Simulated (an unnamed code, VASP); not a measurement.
One calculation of ZnCu, two programs

```xyz
2
Lattice="2.9645 0.0000 0.0000 0.0000 2.9645 0.0000 0.0000 0.0000 2.9645" Properties=species:S:1:pos:R:3 pbc="T T T"
Zn    1.4823    1.4823    1.4823
Cu    0.0000    0.0000    0.0000
```

Change from the starting cell: volume scaled by 1.02.

Alike in both runs: task single point; functional PBE; k mesh 14 × 14 × 14; occupations fermi-dirac, width 0.08 eV; no spin polarisation.

|  | VASP | unnamed code |
| --- | --- | --- |
| version | VASP 6.6.1 | unnamed code |
| potentials or method | VASP PAW PBE potentials, release 64 (Zn, Cu), cutoff 520 eV | all-electron LAPW, scalar-relativistic |

```tsv
	VASP	unnamed code	unnamed code less VASP
pressure (GPa)	0.4	-0.1	-0.51
```

The unnamed code ran all-electron here, and VASP with PAW potentials.
